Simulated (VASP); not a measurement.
Set up this calculation in VASP 6.6.1, as the native input.

| Item | Value |
| --- | --- |
| Task | single point |
| Functional | PBEsol |
| Potentials or basis | VASP PAW PBE potentials, release 64 (Cs_sv, Sn_d, I) |
| Cutoff | 520 eV |
| k mesh | 6 × 6 × 6 |
| Occupations | gaussian, width 0.01 eV |
| Spin | no spin polarisation |
| Dipole correction | no |
| Further INCAR settings | ALGO = Normal; EDIFF = 1e-06; NBANDS = 30 |

The structure of CsSnI3 lies in POSCAR:

```
CsSnI3
1.0
    5.8781825104      0.0000000000      0.0000000000
    0.0000000000      5.8781825104      0.0000000000
    0.0000000000      0.0000000000      5.8781825104
Cs Sn I
1 1 3
Direct
    0.0000000000      0.0000000000      0.0000000000
    0.5000000000      0.5000000000      0.5000000000
    0.0000000000      0.5000000000      0.5000000000
    0.5000000000      0.0000000000      0.5000000000
    0.5000000000      0.5000000000      0.0000000000
```

These files were run (other wordings do the same):

INCAR

```
ALGO = Normal
EDIFF = 1E-6
ENCUT = 520
GGA = PS
ISIF = 2
ISMEAR = 0
LASPH = T
LCHARG = F
LREAL = F
LWAVE = F
NBANDS = 30
NELM = 60
PREC = Accurate
SIGMA = 0.01
```

KPOINTS

```
k-points
0
Gamma
  6 6 6
```

Potentials or basis: VASP PAW PBE potentials, release 64 (Cs_sv, Sn_d, I).

Run with:

```sh
$ cat potpaw_PBE.64/Cs_sv/POTCAR potpaw_PBE.64/Sn_d/POTCAR potpaw_PBE.64/I/POTCAR > POTCAR
$ mpirun -np 1 vasp_std > vasp.out
```

It gave:

```
Pressure               : 3.2 GPa
Band gap on the k mesh : zero (filled and empty bands touch)
```

Caveat: the cell stands under pressure; semilocal functionals underestimate gaps, and a narrow one can read as zero; the PAW data sets were made with another functional, which shifts forces and pressure a little; spin-orbit coupling is left out, which moves the levels of the heavy elements.

It took 63 s on 1 thread of Intel(R) Xeon(R) 6975P-C (Granite Rapids), on a shared host, peak memory 0.39 GiB.
